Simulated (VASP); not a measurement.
# TiCo (Pm-3m) in VASP: a series of runs

TiCo is run at these levels: PBE; tasks: single point, relaxation of cell and atoms.

Program: VASP 6.6.1. These are calculated values, not measurements. Logs are shortened: lines on timing, memory, paths and dates and some standing lists are left out, and cuts for length are marked.

**1. The cell of the first run**

The structure is cubic, space group Pm-3m (No. 221). The conventional cell has a = 2.974 Å, b = 2.974 Å, c = 2.974 Å, α = 90.00°, β = 90.00°, γ = 90.00°. Within 3.4 Å of Ti (site symmetry m-3m) lie 8 Co at 2.58 Å and 6 Ti at 2.97 Å. Within 3.4 Å of Co (site symmetry m-3m) lie 8 Ti at 2.58 Å and 6 Co at 2.97 Å.

**2. Single point, PBE, collinear spin, ferromagnetic start**

File INCAR:

```
  PREC = Accurate
  ENCUT = 520
  EDIFF = 1E-6
  ISMEAR = 0
  SIGMA = 0.1
  LREAL = F
  LASPH = T
  NELM = 150
  ALGO = Normal
  ISIF = 2
  LWAVE = F
  LCHARG = F
  ISPIN = 2
  MAGMOM = 0 1.2
  LORBIT = 11
  LMAXMIX = 4
  GGA = PE
  NBANDS = 22
```

File KPOINTS:

```
regular mesh
0
Gamma
  6 6 6
```

File POSCAR:

```
TiCo
1.0
    2.9736853848      0.0000000000      0.0000000000
    0.0000000000      2.9736853848      0.0000000000
    0.0000000000      0.0000000000      2.9736853848
Ti Co
1 1
Direct
    0.0000000000      0.0000000000      0.0000000000
    0.5000000000      0.5000000000      0.5000000000
```

Potentials or basis: VASP PAW PBE potentials, release 64 (Ti_sv, Co).

The run is started by

```
$ cat potpaw_PBE.64/Ti_sv/POTCAR potpaw_PBE.64/Co/POTCAR > POTCAR
$ mpirun -np 1 vasp_std > vasp.out
```

OUTCAR:

```text
PREC = Accurate
   ENCUT = 520
   EDIFF = 1E-6
   ISMEAR = 0
   LREAL = F
   LASPH = T
   NELM = 150
   ISIF = 2
   ISPIN = 2
   LORBIT = 11
   GGA = PE

 ion  position               nearest neighbor table
   1  0.000  0.000  0.000-   2 2.58   2 2.58   2 2.58   2 2.58   2 2.58   2 2.58   2 2.58   2 2.58

   2  0.500  0.500  0.500-   1 2.58   1 2.58   1 2.58   1 2.58   1 2.58   1 2.58   1 2.58   1 2.58

  LATTYP: Found a simple cubic cell.
 ALAT       =     2.9736853848

  Lattice vectors:

 A1 = (   2.9736853848,   0.0000000000,   0.0000000000)
 A2 = (   0.0000000000,   2.9736853848,   0.0000000000)
 A3 = (   0.0000000000,   0.0000000000,   2.9736853848)

Analysis of symmetry for initial positions (statically):
=====================================================================
 Subroutine PRICEL returns:
 Original cell was already a primitive cell.

 Routine SETGRP: Setting up the symmetry group for a
 simple cubic supercell.

 Subroutine GETGRP returns: Found 48 space group operations
 (whereof 48 operations were pure point group operations)
 out of a pool of 48 trial point group operations.

The static configuration has the point symmetry O_h .

Analysis of symmetry for dynamics (positions and initial velocities):
=====================================================================
 Subroutine PRICEL returns:
 Original cell was already a primitive cell.

 Routine SETGRP: Setting up the symmetry group for a
 simple cubic supercell.

 Subroutine GETGRP returns: Found 48 space group operations
 (whereof 48 operations were pure point group operations)
 out of a pool of 48 trial point group operations.

The dynamic configuration has the point symmetry O_h .

Analysis of structural, dynamic, and magnetic symmetry:
=====================================================================
 Subroutine PRICEL returns:
 Original cell was already a primitive cell.

 Routine SETGRP: Setting up the symmetry group for a
 simple cubic supercell.

 Subroutine GETGRP returns: Found 48 space group operations
 (whereof 48 operations were pure point group operations)
 out of a pool of 48 trial point group operations.

The overall configuration has the point symmetry O_h .

 Subroutine INISYM returns: Found 48 space group operations
 (whereof 48 operations are pure point group operations),
 and found     1 'primitive' translations

----------------------------------------------------------------------------------------

                                     Primitive cell

  volume of cell :      26.2957

  direct lattice vectors                    reciprocal lattice vectors
     2.973685385  0.000000000  0.000000000     0.336283053  0.000000000  0.000000000
     0.000000000  2.973685385  0.000000000     0.000000000  0.336283053  0.000000000
     0.000000000  0.000000000  2.973685385     0.000000000  0.000000000  0.336283053

  length of vectors
     2.973685385  2.973685385  2.973685385     0.336283053  0.336283053  0.336283053

  position of ions in fractional coordinates (direct lattice)
     0.000000000  0.000000000  0.000000000
     0.500000000  0.500000000  0.500000000

  ion indices of the primitive-cell ions
   primitive index   ion index
                 1           1
                 2           2

----------------------------------------------------------------------------------------

 KPOINTS: regular mesh

Automatic generation of k-mesh.
 Grid dimensions read from file:
 generate k-points for:    6    6    6

 Generating k-lattice:

  Cartesian coordinates                     Fractional coordinates (reciprocal lattice)
     0.056047176  0.000000000  0.000000000     0.166666667  0.000000000  0.000000000
     0.000000000  0.056047176  0.000000000     0.000000000  0.166666667  0.000000000
     0.000000000  0.000000000  0.056047176     0.000000000  0.000000000  0.166666667

  Length of vectors
     0.056047176  0.056047176  0.056047176

  Shift w.r.t. Gamma in fractional coordinates (k-lattice)
     0.000000000  0.000000000  0.000000000

 Subroutine IBZKPT returns following result:
 ===========================================

 Found     20 irreducible k-points:

 Following reciprocal coordinates:
            Coordinates               Weight
  0.000000  0.000000  0.000000      1.000000
  0.166667  0.000000  0.000000      6.000000
  0.333333  0.000000  0.000000      6.000000
  0.500000  0.000000  0.000000      3.000000
  0.166667  0.166667  0.000000     12.000000
  0.333333  0.166667  0.000000     24.000000
[... 12 lines left out ...]
  0.500000  0.500000  0.333333      6.000000
  0.500000  0.500000  0.500000      1.000000
   k-points           NKPTS =     20   k-points in BZ     NKDIM =     20   number of bands    NBANDS=     22
   number of dos      NEDOS =    301   number of ions     NIONS =      2
   total plane-waves  NPLWV =  13824
   dimension x,y,z NGX =    24 NGY =   24 NGZ =   24
   dimension x,y,z NGXF=    48 NGYF=   48 NGZF=   48
[... 27 lines left out ...]
   EFERMI =   0.00;   METHOD = LEGACY
   ISMEAR =     0;   SIGMA  =   0.10  broadening in eV -4-tet -1-fermi 0-gaus
   EFERMI_NEDOS =   21; number of points for ismear=-14 and -15
   IALGO  =     38    algorithm
   IMIX   =      4    mixing-type and parameters
     AMIX     =   0.40;   BMIX     =  1.00
     AMIX_MAG =   1.60;   BMIX_MAG =  1.00
  volume/ion in A,a.u.               =      13.15        88.73
  Fermi-wavevector in a.u.,A,eV,Ry     =   1.518866  2.870241 31.388031  2.306955
  Thomas-Fermi vector in A             =   2.627929
   LORBIT       =     11    0 simple, 1 ext, 2 COOP (PROOUT), +10 PAW based schemes
   GGA     = PE    functional components
   LHFCALC =     F    Hartree Fock is set to
   AEXX    =    0.0000 exact exchange contribution
   IVDW    =     0    specifies the selected vdW correction
   LEPSILON=     F    determine dielectric tensor
   LRPA    =     F    only Hartree local field effects (RPA)
 spin polarized calculation
 Gauss-broadening in eV      SIGMA  =   0.10
  energy-cutoff  :      520.00
  volume of cell :       26.30
 maximum number of plane-waves:       739
 NGX is ok and might be reduce to    24
   NGX = 11   NGY = 11   NGZ = 11

 number of electron      20.9999985 magnetization       0.3589909

 Free energy of the ion-electron system (eV)
  ---------------------------------------------------
  ext. energy  EPLUGINS =         0.00000000
  ---------------------------------------------------
  free energy    TOTEN  =       -15.67280045 eV

  energy without entropy =      -15.66168754  energy(sigma->0) =      -15.66724399

 E-fermi :  10.0825     XC(G=0): -12.6420

 val. band max:       10.0744959338   @ k =   0.5000   0.3333   0.1667
 cond. band min:      10.1605874824   @ k =   0.5000   0.1667   0.0000
 fundamental gap:      0.0860915486
 Fermi energy:        10.0824967976

 spin component 1

 k-point     1 :       0.0000    0.0000    0.0000
  band No.  band energies     occupation
      1     -47.0932      1.00000
      2     -23.1791      1.00000
      3     -23.1791      1.00000
      4     -23.1791      1.00000
      5       2.3749      1.00000
      6       6.0861      1.00000
[... 14 lines left out ...]
     21      29.7424      0.00000
     22      31.1252      0.00000
[... 451 lines left out ...]
 k-point    20 :       0.5000    0.5000    0.5000
  band No.  band energies     occupation
      1     -46.9992      1.00000
      2     -23.4112      1.00000
      3     -23.4112      1.00000
      4     -23.4112      1.00000
      5       7.4634      1.00000
      6       7.4634      1.00000
[... 14 lines left out ...]
     21      19.9403      0.00000
     22      23.9783      0.00000
 Fermi energy:        10.0824967976

 spin component 2

 k-point     1 :       0.0000    0.0000    0.0000
  band No.  band energies     occupation
      1     -47.1630      1.00000
      2     -23.2495      1.00000
      3     -23.2495      1.00000
      4     -23.2495      1.00000
      5       2.3364      1.00000
      6       6.3871      1.00000
[... 14 lines left out ...]
     21      29.7776      0.00000
     22      31.0248      0.00000
[... 452 lines left out ...]
  band No.  band energies     occupation
      1     -47.0684      1.00000
      2     -23.4834      1.00000
      3     -23.4834      1.00000
      4     -23.4834      1.00000
      5       7.7094      1.00000
      6       7.7094      1.00000
[... 14 lines left out ...]
     21      19.9434      0.00000
     22      23.8852      0.00000

------------------------ aborting loop because EDIFF is reached ----------------------------------------

  FORCE on cell =-STRESS in cart. coord.  units (eV):
  Direction    XX          YY          ZZ          XY          YZ          ZX
  --------------------------------------------------------------------------------------
  -------------------------------------------------------------------------------------
  Total       -0.0287356     -0.0287356     -0.0287356     -0.0000000      0.0000000     -0.0000000
  in kB       -1.7508383     -1.7508383     -1.7508383     -0.0000000      0.0000000     -0.0000000
  external PRESSURE =      -1.7508383 kB  Pullay stress =       0.0000000 kB

 VOLUME and BASIS-vectors are now :
 -----------------------------------------------------------------------------
  energy-cutoff  :      520.00
  volume of cell :       26.30
      direct lattice vectors                 reciprocal lattice vectors
     2.973685385  0.000000000  0.000000000     0.336283053  0.000000000  0.000000000
     0.000000000  2.973685385  0.000000000     0.000000000  0.336283053  0.000000000
     0.000000000  0.000000000  2.973685385     0.000000000  0.000000000  0.336283053

 POSITION                                       TOTAL-FORCE (eV/Angst)
 -----------------------------------------------------------------------------------
      0.00000      0.00000      0.00000         0.000000      0.000000      0.000000
      1.48684      1.48684      1.48684         0.000000      0.000000      0.000000
 -----------------------------------------------------------------------------------
    total drift:                                0.000000      0.000000     -0.000000

  FREE ENERGIE OF THE ION-ELECTRON SYSTEM (eV)
  ---------------------------------------------------
  free  energy   TOTEN  =       -15.6728004495 eV

  energy  without entropy=      -15.6616875393  energy(sigma->0) =      -15.66724399

 total charge

# of ion       s       p       d       tot
------------------------------------------
    1        2.249   6.186   1.859  10.294
    2        0.525   0.458   7.339   8.322
--------------------------------------------------
tot          2.774   6.644   9.198  18.616

 magnetization (x)

# of ion       s       p       d       tot
------------------------------------------
    1       -0.004  -0.009  -0.072  -0.086
    2        0.017  -0.010   0.482   0.490
--------------------------------------------------
tot          0.014  -0.019   0.410   0.404
```

Run time: 20 s. Hardware: 1 thread of Intel Xeon 6975P-C (Granite Rapids), shared host; peak memory 0.15 GiB.

Results:

| Property | Result |
| --- | --- |
| Free energy | -15.6728 eV |
| Pressure | -0.2 GPa |
| Net moment | 0.36 μB per cell |
| Site moments | Ti -0.09; Co +0.49 μB |
| Valence electrons inside the program's atomic spheres | Ti 10.29; Co 8.32 |

Levels at points of the mesh, in eV from the Fermi level:
Spin up:
| k point | band 9 | band 10 | band 11 | band 12 | band 13 | band 14 |
| --- | --- | --- | --- | --- | --- | --- |
| (0.00, 0.00, 0.00) | -1.67 | -1.67 | 0.63 | 0.63 | 2.71 | 2.71 |
| (0.50, 0.00, 0.00) | -1.77 | -1.28 | -0.75 | -0.23 | 0.65 | 0.65 |
| (0.50, 0.50, 0.00) | -1.05 | -0.46 | 0.67 | 0.67 | 1.18 | 2.53 |
| (0.50, 0.50, 0.50) | -2.12 | -2.12 | -1.02 | -1.02 | 3.20 | 3.20 |
Spin down:
| k point | band 6 | band 7 | band 8 | band 9 | band 10 | band 11 | band 12 | band 13 | band 14 | band 15 |
| --- | --- | --- | --- | --- | --- | --- | --- | --- | --- | --- |
| (0.00, 0.00, 0.00) | -3.70 | -3.70 | -1.39 | -1.39 | -1.39 | 0.88 | 0.88 | 2.72 | 2.72 | 2.72 |
| (0.50, 0.00, 0.00) | -3.85 | -2.11 | -1.45 | -1.45 | -0.94 | -0.89 | 0.38 | 0.60 | 0.60 | 2.18 |
| (0.50, 0.50, 0.00) | -3.77 | -2.37 | -2.37 | -0.27 | 0.08 | 0.62 | 0.62 | 1.21 | 2.59 | 2.59 |
| (0.50, 0.50, 0.50) | -2.37 | -2.37 | -2.16 | -2.16 | -2.16 | -0.24 | -0.24 | 3.09 | 3.09 | 7.28 |

**3. Relaxation of cell and atoms, PBE, collinear spin, ferromagnetic start**

This run uses another cell than the first one, of 14.20 Å³/atom, 1.080 times its volume.

File INCAR:

```
SYSTEM = TiCo
PREC = Accurate ; ENCUT = 600
EDIFF = 1E-6 ; ISMEAR = 0
SIGMA = 0.1 ; LREAL = .FALSE.
LASPH = .TRUE. ; NELM = 150
ALGO = Normal ; ISIF = 3
LWAVE = .FALSE. ; LCHARG = .FALSE.
ISPIN = 2 ; MAGMOM = 0 1.2
LORBIT = 11 ; LMAXMIX = 4
GGA = PE ; IBRION = 2
NSW = 80 ; EDIFFG = -0.05
```

File KPOINTS:

```
Automatic mesh
0
G
  6 6 6
  0 0 0
```

File POSCAR:

```
TiCo
1.0
    3.0508088958      0.0000000000      0.0000000000
    0.0000000000      3.0508088958      0.0000000000
    0.0000000000      0.0000000000      3.0508088958
Ti Co
1 1
Direct
    0.0000000000      0.0000000000      0.0000000000
    0.5000000000      0.5000000000      0.5000000000
```

Potentials or basis: VASP PAW PBE potentials, release 64 (Ti_sv, Co).

The run is started by

```
$ cat potpaw_PBE.64/Ti_sv/POTCAR potpaw_PBE.64/Co/POTCAR > POTCAR
$ mpirun -np 1 vasp_std > vasp.out
```

Wall time 46 s (1 thread of Intel Xeon 6975P-C (Granite Rapids), shared host); peak memory 0.16 GiB.

Results (log left out):

```yaml
Free_energy: -15.6738 eV
Relaxed_volume: 13.13 Å³/atom
Relaxed_cell: a = 2.972 Å, b = 2.972 Å, c = 2.972 Å, α = 90.00°, β = 90.00°, γ = 90.00°
Space_group_after_relaxing_to_0.05_Å: Pm-3m (No. 221)
Energy_gained_by_relaxing: 37.4 meV/atom
Ionic_steps: 3
Pressure_after_relaxing: 0.1 GPa
Net_moment: 0.35 μB per cell
Site_moments: Ti -0.08; Co +0.48 μB
Valence_electrons_inside_the_program's_atomic_spheres: Ti 10.30; Co 8.32
```

Step by step:
```tsv
step	energy change (eV)	largest force (eV/Å)	pressure (GPa)	volume (Å³)
1	0.0000	0.0000	-9.76	28.40
2	-0.0380	0.0000	9.69	24.99
3	-0.0749	0.0000	0.13	26.25
```

Final structure:
```
Ti Co
1.0
     2.97204    0.00000    0.00000
     0.00000    2.97204    0.00000
     0.00000    0.00000    2.97204
Ti Co
1 1
Direct
  0.00000 0.00000 0.00000
  0.50000 0.50000 0.50000
```

Levels at points of the mesh, in eV from the Fermi level:
Spin up:
```csv
k point,band 7,band 8,band 9,band 10,band 11,band 12,band 13,band 14,band 15
"(0.00, 0.00, 0.00)",-4.00,-1.67,-1.67,-1.67,0.64,0.64,2.72,2.72,2.72
"(0.50, 0.00, 0.00)",-2.74,-1.76,-1.76,-1.27,-0.75,-0.22,0.65,0.65,2.24
"(0.50, 0.50, 0.00)",-2.58,-2.58,-1.04,-0.46,0.68,0.68,1.18,2.54,2.54
"(0.50, 0.50, 0.50)",-2.62,-2.12,-2.12,-2.12,-1.01,-1.01,3.21,3.21,7.15
```
Spin down:
| k point | band 6 | band 7 | band 8 | band 9 | band 10 | band 11 | band 12 | band 13 | band 14 | band 15 |
| --- | --- | --- | --- | --- | --- | --- | --- | --- | --- | --- |
| (0.00, 0.00, 0.00) | -3.70 | -3.70 | -1.39 | -1.39 | -1.39 | 0.88 | 0.88 | 2.73 | 2.73 | 2.73 |
| (0.50, 0.00, 0.00) | -3.85 | -2.12 | -1.46 | -1.46 | -0.94 | -0.89 | 0.38 | 0.60 | 0.60 | 2.19 |
| (0.50, 0.50, 0.00) | -3.77 | -2.37 | -2.37 | -0.27 | 0.08 | 0.63 | 0.63 | 1.22 | 2.60 | 2.60 |
| (0.50, 0.50, 0.50) | -2.38 | -2.38 | -2.16 | -2.16 | -2.16 | -0.24 | -0.24 | 3.10 | 3.10 | 7.30 |

**4. Relaxation of cell and atoms, PBE, collinear spin, ferromagnetic start**

This run uses another cell than the first one, of 14.20 Å³/atom, 1.080 times its volume.

File INCAR:

```
SYSTEM = TiCo
PREC = Accurate ; ENCUT = 600
EDIFF = 1E-7 ; ISMEAR = 0
SIGMA = 0.1 ; LREAL = .FALSE.
LASPH = .TRUE. ; NELM = 200
ALGO = Normal ; ISIF = 3
LWAVE = .FALSE. ; LCHARG = .FALSE.
ISPIN = 2 ; MAGMOM = 0 1.2
LORBIT = 11 ; LMAXMIX = 4
GGA = PE ; IBRION = 2
NSW = 80 ; EDIFFG = -0.05
GGA_COMPAT = .FALSE. ; NELMIN = 4
```

KPOINTS is that of step 3.

POSCAR is that of step 3.

Potentials or basis: VASP PAW PBE potentials, release 64 (Ti_sv, Co_sv).

The run is started by

```
$ cat potpaw_PBE.64/Ti_sv/POTCAR potpaw_PBE.64/Co_sv/POTCAR > POTCAR
$ mpirun -np 1 vasp_std > vasp.out
```

Wall time 2 min (1 thread of Intel Xeon Platinum 8375C at 2.90GHz (Ice Lake), shared host); peak memory 0.16 GiB.

It converged, with:

```
Free energy                                           : -15.7235 eV
Relaxed volume                                        : 13.06 Å³/atom
Relaxed cell                                          : a = 2.967 Å, b = 2.967 Å, c = 2.967 Å, α = 90.00°, β = 90.00°, γ = 90.00°
Space group after relaxing (to 0.05 Å)                : Pm-3m (No. 221)
Energy gained by relaxing                             : 24.1 meV/atom
Ionic steps                                           : 4
Pressure after relaxing                               : 0.0 GPa
Net moment                                            : 0.00 μB per cell
Valence electrons inside the program's atomic spheres : Ti 10.30; Co 15.13
```

The path:
```
step  energy change (eV)  largest force (eV/Å)  pressure (GPa)  volume (Å³)
   1              0.0000                0.0000          -10.66        28.40
   2             -0.0275                0.0000           11.60        24.69
   3             -0.0479                0.0000           -0.72        26.23
   4             -0.0481                0.0000            0.02        26.13
```

Final structure:
```yaml
crystal:
  lattice:
    - [2.96736, 0.00000, 0.00000]
    - [0.00000, 2.96736, 0.00000]
    - [0.00000, 0.00000, 2.96736]
  atoms:
    - { symbol: Ti, position: [0.00000, 0.00000, 0.00000] }
    - { symbol: Co, position: [0.50000, 0.50000, 0.50000] }
```

Levels at points of the mesh, in eV from the Fermi level:
Spin up:
```
           k point  band 10  band 11  band 12  band 13  band 14  band 15  band 16  band 17  band 18  band 19
(0.00, 0.00, 0.00)    -3.79    -3.79    -1.43    -1.43    -1.43     0.84     0.84     2.81     2.81     2.81
(0.50, 0.00, 0.00)    -3.77    -2.35    -1.51    -1.51    -0.99    -0.77     0.19     0.68     0.68     2.28
(0.50, 0.50, 0.00)    -3.77    -2.40    -2.40    -0.54    -0.09     0.71     0.71     1.29     2.66     2.66
(0.50, 0.50, 0.50)    -2.41    -2.41    -2.11    -2.11    -2.11    -0.51    -0.51     3.23     3.23     7.31
```
Spin down:
```
           k point  band 10  band 11  band 12  band 13  band 14  band 15  band 16  band 17  band 18  band 19
(0.00, 0.00, 0.00)    -3.79    -3.79    -1.43    -1.43    -1.43     0.84     0.84     2.81     2.81     2.81
(0.50, 0.00, 0.00)    -3.77    -2.34    -1.50    -1.50    -0.99    -0.77     0.19     0.68     0.68     2.28
(0.50, 0.50, 0.00)    -3.76    -2.40    -2.40    -0.53    -0.09     0.71     0.71     1.29     2.66     2.66
(0.50, 0.50, 0.50)    -2.41    -2.41    -2.11    -2.11    -2.11    -0.50    -0.50     3.23     3.30     7.31
```

**5. Overview**

```csv
task,potentials or basis,cell,cutoff (eV),second run,gap on the mesh (eV),pressure (GPa),moment (μB),relaxed volume (Å³/atom)
single point,"VASP PAW PBE potentials, release 64 (Ti_sv, Co)","a = 2.974 Å, 2 atoms",520,-,none,-0.2,0.36,-
relaxation of cell and atoms,"VASP PAW PBE potentials, release 64 (Ti_sv, Co)","relaxed from a = 3.051 Å, 2 atoms",600,-,none,0.1,0.35,13.13
relaxation of cell and atoms,"VASP PAW PBE potentials, release 64 (Ti_sv, Co_sv)","relaxed from a = 3.051 Å, 2 atoms",600,valence_matched,none,0.0,0.00,13.06
```

Alike in all rows: level PBE; spin collinear, ferromagnetic start; k mesh 6 × 6 × 6; smearing gaussian 0.1 eV.

Total energies depend on the potentials used, so only differences within one code and one set of settings carry meaning.
